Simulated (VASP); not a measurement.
A run of VASP 6.6.1 is set up as follows.

INCAR

```
SYSTEM = Si16C17
ALGO = Normal
EDIFF = 1E-6
ENCUT = 520
GGA = PE
ISIF = 2
ISMEAR = 0
LASPH = .True.
LCHARG = .True.
LELF = .True.
LREAL = Auto
LVHAR = .True.
LWAVE = .False.
NBANDS = 88
NELM = 60
PREC = Accurate
SIGMA = 0.02
```

The input KPOINTS:

```
Automatic mesh
0
Gamma
  2 2 2
  0.5 0.5 0.5
```

Contents of POSCAR:

```
Si16C17
1.0
    4.3797259441      4.3797259441      4.3797259441
   -4.3797259441      4.3797259441     -4.3797259441
   -4.3797259441     -4.3797259441      4.3797259441
Si C
16 17
Direct
    0.2451957072     -0.0009604482      0.0063518815
    0.2512008774      0.7500865447      0.2612054988
    0.4955566918      0.7427980749      0.0060817732
    0.2348549916      0.4760931452      0.4876245745
    0.5009283750      0.4999047949      0.2507878379
    0.7583417416      0.5154395569      0.0020709058
    0.2576335858      0.2517654105      0.7496348041
    0.5031269144      0.2596205823      0.5008829383
    0.7456283890      0.2474073752      0.2384125202
    0.0047804361      0.2525151149     -0.0073166678
    0.4222812166     -0.0876601652      0.7116170143
    0.7600055443      0.0093665678      0.5090138124
   -0.0021026430     -0.0014530590      0.2483653119
    0.7441599181      0.7610379148      0.7503652151
   -0.0149855267      0.7435401305      0.4936883101
    0.0013411798      0.5035487444      0.7507390969
    0.4990715236      0.2491686726      0.2468058536
    0.5201548063      0.0249140018      0.5210083985
    0.7477524945     -0.0009220897      0.2453220849
    0.4741975928      0.7055883266      0.7417089657
    0.7440784062      0.7520177157      0.4984311868
    0.0026659202      0.7563715270      0.2559023131
    0.5042492449      0.4979278448      0.0031887840
    0.7525061025      0.5098011904      0.7491772412
   -0.0063209434      0.4965672573      0.4935844223
    0.2557133744      0.4999135854      0.2539622374
    0.7748052146      0.2810908755      0.0037190683
    0.0160907328      0.2609236319      0.7491149085
    0.2470318951      0.2384740537      0.4941281778
   -0.0017390358      0.0030714251      0.0024696751
    0.2323308611     -0.0086278229      0.7490349949
    0.2516154011      0.7534203149      0.0108388060
    0.6726321550      0.0895764952     -0.2247535605
```

Potentials or basis: VASP PAW PBE potentials, release 64 (Si, C).

Launch:

```sh
$ cat potpaw_PBE.64/Si/POTCAR potpaw_PBE.64/C/POTCAR > POTCAR
$ mpirun -np 1 vasp_std > vasp.out
```

(1) What does it give for the pressure?

(2) Predict the band gap on the k mesh.

## Answers

(1) 4.9 GPa.

(2) 1.01 eV.

Timing: the PBE single point behind this (33 atoms in its input) needed 4.5 min on one MPI rank of Intel Xeon Platinum 8488C (Sapphire Rapids). The host was shared, so the time is rough.
